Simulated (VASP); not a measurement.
# NaCl (Pm-3m) in VASP: further runs

Aim: see how the results for NaCl move with the level of theory and the settings. Levels: PBEsol, MS2. Tasks: elastic constants, single point.

All numbers are computed with VASP 6.6.1; they aren't measurements. Logs are shortened: lines on timing, memory, paths and dates and some standing lists are left out, and cuts for length are marked.

### 1 The cell of the first run

The structure is cubic, space group Pm-3m (No. 221). The conventional cell has a = 3.502 Å, b = 3.502 Å, c = 3.502 Å, α = 90.00°, β = 90.00°, γ = 90.00°. Cl (site symmetry m-3m) has 8 Na at 3.03 Å and 6 Cl at 3.50 Å within 4.0 Å. Within 4.0 Å of Na (site symmetry m-3m) lie 8 Cl at 3.03 Å and 6 Na at 3.50 Å.

### 2 Elastic constants, PBEsol

File INCAR:

```
PREC     = Accurate       # precision mode
ENCUT    = 600            # plane-wave cutoff, eV
EDIFF    = 1E-8           # SCF threshold, eV
ISMEAR   = -1             # smearing method
SIGMA    = 0.05           # smearing width, eV
LREAL    = False          # projectors in reciprocal space
LASPH    = True           # aspherical terms in the spheres
NELM     = 80             # most SCF steps
ALGO     = Normal         # electronic algorithm
ISIF     = 3              # what is computed and relaxed
LWAVE    = False          # write WAVECAR
LCHARG   = False          # write CHGCAR
GGA      = PS             # functional
IBRION   = 6              # ionic algorithm
NFREE    = 2            
POTIM    = 0.015          # step
NSW      = 1              # ionic steps
```

File KPOINTS:

```
Automatic mesh
0
Gamma
  6 6 6
```

File POSCAR:

```
NaCl
1.0
    3.5021900000      0.0000000000      0.0000000000
    0.0000000000      3.5021900000      0.0000000000
    0.0000000000      0.0000000000      3.5021900000
Cl Na
1 1
Direct
    0.5000000000      0.5000000000      0.5000000000
    0.0000000000      0.0000000000      0.0000000000
```

Potentials or basis: VASP PAW PBE potentials, release 64 (Cl, Na_pv).

On the command line:

```sh
cat potpaw_PBE.64/Cl/POTCAR potpaw_PBE.64/Na_pv/POTCAR > POTCAR
mpirun -np 1 vasp_std > vasp.out
```

OUTCAR:

```text
PREC = Accurate
   ENCUT = 600
   EDIFF = 1E-8
   ISMEAR = -1
   LREAL = False
   LASPH = True
   NELM = 80
   ISIF = 3
   GGA = PS
   IBRION = 6
   NFREE = 2
   POTIM = 0.015
   NSW = 1

 ion  position               nearest neighbor table
   1  0.500  0.500  0.500-
   2  0.000  0.000  0.000-

  LATTYP: Found a simple cubic cell.
 ALAT       =     3.5021900000

  Lattice vectors:

 A1 = (   3.5021900000,   0.0000000000,   0.0000000000)
 A2 = (   0.0000000000,   3.5021900000,   0.0000000000)
 A3 = (   0.0000000000,   0.0000000000,   3.5021900000)

Analysis of symmetry for initial positions (statically):
=====================================================================
 Subroutine PRICEL returns:
 Original cell was already a primitive cell.

 Routine SETGRP: Setting up the symmetry group for a
 simple cubic supercell.

 Subroutine GETGRP returns: Found 48 space group operations
 (whereof 48 operations were pure point group operations)
 out of a pool of 48 trial point group operations.

The static configuration has the point symmetry O_h .

Analysis of symmetry for dynamics (positions and initial velocities):
=====================================================================
 Subroutine PRICEL returns:
 Original cell was already a primitive cell.

 Routine SETGRP: Setting up the symmetry group for a
 simple cubic supercell.

 Subroutine GETGRP returns: Found 48 space group operations
 (whereof 48 operations were pure point group operations)
 out of a pool of 48 trial point group operations.

The dynamic configuration has the point symmetry O_h .

 Subroutine INISYM returns: Found 48 space group operations
 (whereof 48 operations are pure point group operations),
 and found     1 'primitive' translations

----------------------------------------------------------------------------------------

                                     Primitive cell

  volume of cell :      42.9555

  direct lattice vectors                    reciprocal lattice vectors
     3.502190000  0.000000000  0.000000000     0.285535622  0.000000000  0.000000000
     0.000000000  3.502190000  0.000000000     0.000000000  0.285535622  0.000000000
     0.000000000  0.000000000  3.502190000     0.000000000  0.000000000  0.285535622

  length of vectors
     3.502190000  3.502190000  3.502190000     0.285535622  0.285535622  0.285535622

  position of ions in fractional coordinates (direct lattice)
     0.500000000  0.500000000  0.500000000
     0.000000000  0.000000000  0.000000000

  ion indices of the primitive-cell ions
   primitive index   ion index
                 1           1
                 2           2

----------------------------------------------------------------------------------------

 KPOINTS: Automatic mesh

Automatic generation of k-mesh.
 Grid dimensions read from file:
 generate k-points for:    6    6    6

 Generating k-lattice:

  Cartesian coordinates                     Fractional coordinates (reciprocal lattice)
     0.047589270  0.000000000  0.000000000     0.166666667  0.000000000  0.000000000
     0.000000000  0.047589270  0.000000000     0.000000000  0.166666667  0.000000000
     0.000000000  0.000000000  0.047589270     0.000000000  0.000000000  0.166666667

  Length of vectors
     0.047589270  0.047589270  0.047589270

  Shift w.r.t. Gamma in fractional coordinates (k-lattice)
     0.000000000  0.000000000  0.000000000

 Subroutine IBZKPT returns following result:
 ===========================================

 Found     20 irreducible k-points:

 Following reciprocal coordinates:
            Coordinates               Weight
  0.000000  0.000000  0.000000      1.000000
  0.166667  0.000000  0.000000      6.000000
  0.333333  0.000000  0.000000      6.000000
  0.500000  0.000000  0.000000      3.000000
[... 59 lines left out ...]
   GGA     = PS    functional components
   LHFCALC =     F    Hartree Fock is set to
   AEXX    =    0.0000 exact exchange contribution
   IVDW    =     0    specifies the selected vdW correction
   LEPSILON=     F    determine dielectric tensor
   LRPA    =     F    only Hartree local field effects (RPA)
 finite differences with symmetry
 non-spin polarized calculation
  energy-cutoff  :      600.00
  volume of cell :       42.96
 maximum number of plane-waves:      1472
 NGX is ok and might be reduce to    28
   NGX = 13   NGY = 13   NGZ = 13

--------------------------------------- Ionic step        1  -------------------------------------------

 number of electron      13.9999982 magnetization

 Free energy of the ion-electron system (eV)
  ---------------------------------------------------
  ext. energy  EPLUGINS =         0.00000000
  ---------------------------------------------------
  free energy    TOTEN  =        -6.72273106 eV

  energy without entropy =       -6.72273106  energy(sigma->0) =       -6.72273106

------------------------ aborting loop because EDIFF is reached ----------------------------------------

  FORCE on cell =-STRESS in cart. coord.  units (eV):
  Direction    XX          YY          ZZ          XY          YZ          ZX
  --------------------------------------------------------------------------------------
  -------------------------------------------------------------------------------------
  Total       -0.3226749     -0.3226749     -0.3226749     -0.0000000     -0.0000000     -0.0000000
  in kB      -12.0352931    -12.0352931    -12.0352931     -0.0000000     -0.0000000     -0.0000000
  external PRESSURE =     -12.0352931 kB  Pullay stress =       0.0000000 kB
[... 89 lines left out ...]
  FREE ENERGIE OF THE ION-ELECTRON SYSTEM (eV)
  ---------------------------------------------------
  free  energy   TOTEN  =        -6.7253505525 eV

  energy  without entropy=       -6.7253505525  energy(sigma->0) =       -6.72535055

[... ionic steps 4 to 14 ...]

--------------------------------------- Ionic step       15  -------------------------------------------

 number of electron      13.9999982 magnetization

------------------------ aborting loop because EDIFF is reached ----------------------------------------
[... 67 lines left out ...]
--------------------------------------- Ionic step       17  -------------------------------------------

 number of electron      13.9999987 magnetization

 Free energy of the ion-electron system (eV)
  ---------------------------------------------------
  ext. energy  EPLUGINS =         0.00000000
  ---------------------------------------------------
  free energy    TOTEN  =        -6.72270494 eV

  energy without entropy =       -6.72270494  energy(sigma->0) =       -6.72270494

 E-fermi :   1.4631     XC(G=0):  -8.5854

 val. band max:        0.3713045636   @ k =   0.0000   0.5000   0.5000
 cond. band min:       4.2075284649   @ k =   0.0000   0.0000   0.0000
 fundamental gap:      3.8362239012
 Fermi energy:         1.4631120519

 k-point     1 :       0.0000    0.0000    0.0000
  band No.  band energies     occupation
      1     -21.5129      2.00000
      2     -21.5128      2.00000
      3     -21.5128      2.00000
      4     -12.9989      2.00000
      5      -0.1291      2.00000
      6      -0.1291      2.00000
      7      -0.1290      2.00000
      8       4.2075      0.00000
      9       8.7811      0.00000
     10       8.7814      0.00000
     11      15.9538      0.00000
[... 309 lines left out ...]
 k-point    24 :       0.0000    0.1667    0.1667
  band No.  band energies     occupation
      1     -21.5233      2.00000
      2     -21.5211      2.00000
      3     -21.5110      2.00000
      4     -12.8317      2.00000
      5      -0.9831      2.00000
      6      -0.6898      2.00000
      7      -0.0131      2.00000
      8       5.6061      0.00000
      9       9.3476      0.00000
     10       9.7373      0.00000
     11      12.6875      0.00000

 [... further k-points ...]

------------------------ aborting loop because EDIFF is reached ----------------------------------------

  FORCE on cell =-STRESS in cart. coord.  units (eV):
  Direction    XX          YY          ZZ          XY          YZ          ZX
  --------------------------------------------------------------------------------------
  -------------------------------------------------------------------------------------
  Total       -0.3219632     -0.3222714     -0.3222714      0.0000000      0.0000000      0.0000000
  in kB      -12.0087478    -12.0202426    -12.0202426      0.0000000      0.0000000      0.0000000
  external PRESSURE =     -12.0164110 kB  Pullay stress =       0.0000000 kB
[... 17 lines left out ...]
  FREE ENERGIE OF THE ION-ELECTRON SYSTEM (eV)
  ---------------------------------------------------
  free  energy   TOTEN  =        -6.7227049379 eV

  energy  without entropy=       -6.7227049378  energy(sigma->0) =       -6.72270494

 INTERNAL STRAIN TENSORS FROM STRAINED CELLS
 ============================================

 INTERNAL STRAIN TENSOR FOR ION    1 for displacements in x,y,z  (eV/Angst):
          X           Y           Z          XY          YZ          ZX
  --------------------------------------------------------------------------------
  x     0.00000     0.00000     0.00000     0.00000     0.00000    -0.00000
  y     0.00000     0.00000     0.00000     0.00000     0.00000     0.00000
  z     0.00000     0.00000     0.00000     0.00000     0.00000     0.00000

 INTERNAL STRAIN TENSORS FROM DISPLACED ATOMS
 ============================================

 INTERNAL STRAIN TENSOR FOR ION    1 for displacements in x,y,z  (eV/Angst):
          X           Y           Z          XY          YZ          ZX
  --------------------------------------------------------------------------------
  x     0.00000     0.00000     0.00000     0.00000     0.00000     0.00000
  y     0.00000     0.00000     0.00000     0.00000     0.00000     0.00000
  z     0.00000     0.00000     0.00000     0.00000     0.00000     0.00000

 INTERNAL STRAIN TENSOR FOR ION    2 for displacements in x,y,z  (eV/Angst):
          X           Y           Z          XY          YZ          ZX
  --------------------------------------------------------------------------------
  x     0.00000     0.00000     0.00000     0.00000     0.00000     0.00000
  y     0.00000     0.00000     0.00000     0.00000     0.00000     0.00000
  z     0.00000     0.00000     0.00000     0.00000     0.00000     0.00000

 Eigenvectors and eigenvalues of the dynamical matrix
 ----------------------------------------------------

   1 f  =    2.198011 THz    13.810509 2PiTHz   73.317748 cm-1     9.090238 meV
             X         Y         Z           dx          dy          dz
      1.751095  1.751095  1.751095    -0.000000    0.642030    0.000000
      0.000000  0.000000  0.000000    -0.000000   -0.766679    0.000000
[... 21 lines left out ...]
   6 f/i=    0.042198 THz     0.265135 2PiTHz    1.407558 cm-1     0.174515 meV
             X         Y         Z           dx          dy          dz
      1.751095  1.751095  1.751095     0.766679    0.000000   -0.000000
      0.000000  0.000000  0.000000     0.642030   -0.000000    0.000000

--------------------------------------------------------------------------------------------------------

 ELASTIC MODULI CONTR FROM IONIC RELAXATION (kBar)
 Direction    XX          YY          ZZ          XY          YZ          ZX
 --------------------------------------------------------------------------------
 XX           0.0000      0.0000      0.0000      0.0000      0.0000      0.0000
 YY           0.0000      0.0000      0.0000      0.0000      0.0000      0.0000
 ZZ           0.0000      0.0000      0.0000      0.0000      0.0000      0.0000
 XY           0.0000      0.0000      0.0000      0.0000      0.0000      0.0000
 YZ           0.0000      0.0000      0.0000      0.0000      0.0000      0.0000
 ZX           0.0000      0.0000      0.0000      0.0000      0.0000      0.0000
 --------------------------------------------------------------------------------

 TOTAL ELASTIC MODULI (kBar)
 Direction    XX          YY          ZZ          XY          YZ          ZX
 --------------------------------------------------------------------------------
 XX         727.3736     -2.5183     -2.5183      0.0000     -0.0000      0.0000
 YY          -2.5183    727.3736     -2.5183     -0.0000     -0.0000      0.0000
 ZZ          -2.5183     -2.5183    727.3736     -0.0000     -0.0000      0.0000
 XY           0.0000     -0.0000     -0.0000    -24.5161      0.0000      0.0000
 YZ          -0.0000     -0.0000     -0.0000      0.0000    -24.5161      0.0000
 ZX           0.0000      0.0000      0.0000      0.0000      0.0000    -24.5161
 --------------------------------------------------------------------------------
```

Wall time 7.8 min (1 thread of Intel Xeon 8259CL, shared host); peak memory 0.21 GiB.

What came out:

- Elastic constants C11, C12, C44: 72, -1, -2 GPa
- Voigt bulk modulus: 23 GPa
- Highest phonon frequency at Γ, LO-TO splitting left out: 73 cm⁻¹

Phonon frequencies in cm⁻¹ (negative: imaginary):
```
              q point        frequencies
(0.000, 0.000, 0.000)  -1 -1 -1 73 73 73
```

Elastic tensor in Voigt notation (GPa, in the Cartesian axes of the cell as first typed):
```
72 -1 -1  0  0  0
-1 72 -1  0  0  0
-1 -1 72  0  0  0
 0  0  0 -2  0  0
 0  0  0  0 -2  0
 0  0  0  0  0 -2
```

Clamped-ion elastic tensor (GPa):
```
72 -1 -1  0  0  0
-1 72 -1  0  0  0
-1 -1 72  0  0  0
 0  0  0 -2  0  0
 0  0  0  0 -2  0
 0  0  0  0  0 -2
```

Note on the elastic constants: the cell is under a tension of 1.2 GPa (a pressure of −1.2 GPa), the mean of the first three numbers on the first "in kB" line of OUTCAR. VASP's IBRION = 6 tables leave the pressure out of the nine constants of the upper-left block (C11, C12, …, C33). This is a convention, and it matters only for a stressed cell: the moduli and the test of stability need the slopes of stress against strain, which include it. So 1.2 GPa was taken from those nine, and the others, such as C44, are unchanged. That makes C11 72 GPa in place of 73, and the Voigt bulk modulus 23 GPa in place of 24. The table in the OUTCAR excerpt is as VASP printed it.

Caveat: the cell is under stress, which shifts elastic constants; the elastic tensor has a negative eigenvalue, so either the cell is unstable as it stands or the mesh is too thin; the PAW data sets were made with another functional, which shifts forces and pressure a little.

### 3 Single point, MS2

File INCAR:

```
SYSTEM = NaCl
ALGO     = Normal         ! electronic algorithm
EDIFF    = 1E-6           ! SCF threshold, eV
EFERMI   = MIDGAP       
ENCUT    = 300            ! plane-wave cutoff, eV
GGA_COMPAT= .FALSE.      
ISMEAR   = -5             ! smearing method
KPAR     = 2            
LASPH    = .TRUE.         ! aspherical terms in the spheres
LCHARG   = .FALSE.        ! write CHGCAR
LMIXTAU  = .TRUE.       
LORBIT   = 11             ! projections on sites
LREAL    = .FALSE.        ! projectors in reciprocal space
LWAVE    = .FALSE.        ! write WAVECAR
METAGGA  = MS2            ! meta-GGA
NBANDS   = 23             ! bands
NEDOS    = 2001           ! points of the DOS
NELM     = 120            ! most SCF steps
PREC     = Accurate       ! precision mode
```

File KPOINTS:

```
Automatic mesh
0
Gamma
  10 10 10
  0 0 0
```

POSCAR is that of step 2.

Potentials or basis: VASP PAW PBE potentials, release 64 (Cl, Na_pv).

On the command line:

```sh
cat potpaw_PBE.64/Cl/POTCAR potpaw_PBE.64/Na_pv/POTCAR > POTCAR
mpirun -np 2 vasp_std > vasp.out
```

It took 32 s on 2 MPI ranks of Intel Xeon Platinum 8488C (Sapphire Rapids), shared host; peak memory 0.13 GiB.

It converged, with:

| Item | Value |
| --- | --- |
| Free energy | -14.7178 eV |
| Pressure | -1.4 GPa |
| Band gap on the k mesh | 4.58 eV (least direct gap 5.07 eV) |
| Valence electrons inside the program's atomic spheres | Cl 5.18; Na 6.01 |

Levels at points of the mesh, in eV from the valence-band top:
```
           k point  band 4  band 5  band 6  band 7  band 8  band 9  band 10  band 11
(0.00, 0.00, 0.00)  -14.16   -0.49   -0.49   -0.49    4.58    9.18     9.18    16.55
(0.50, 0.00, 0.00)  -13.81   -2.91   -0.26   -0.26    7.63    9.07    11.34    12.60
(0.50, 0.50, 0.00)  -13.55   -2.25   -2.25    0.00    6.01   10.74    11.62    11.62
(0.50, 0.50, 0.50)  -13.28   -1.84   -1.84   -1.84    7.65    7.65     7.65    12.19
```

Caveat: the cutoff is under 1.25 times the usual one of these potentials, so pressure, stress and relaxed cells hold a basis-set (Pulay) error; the PAW data sets were made with another functional, which shifts forces and pressure a little.

(Continued in part 2 of 2.)
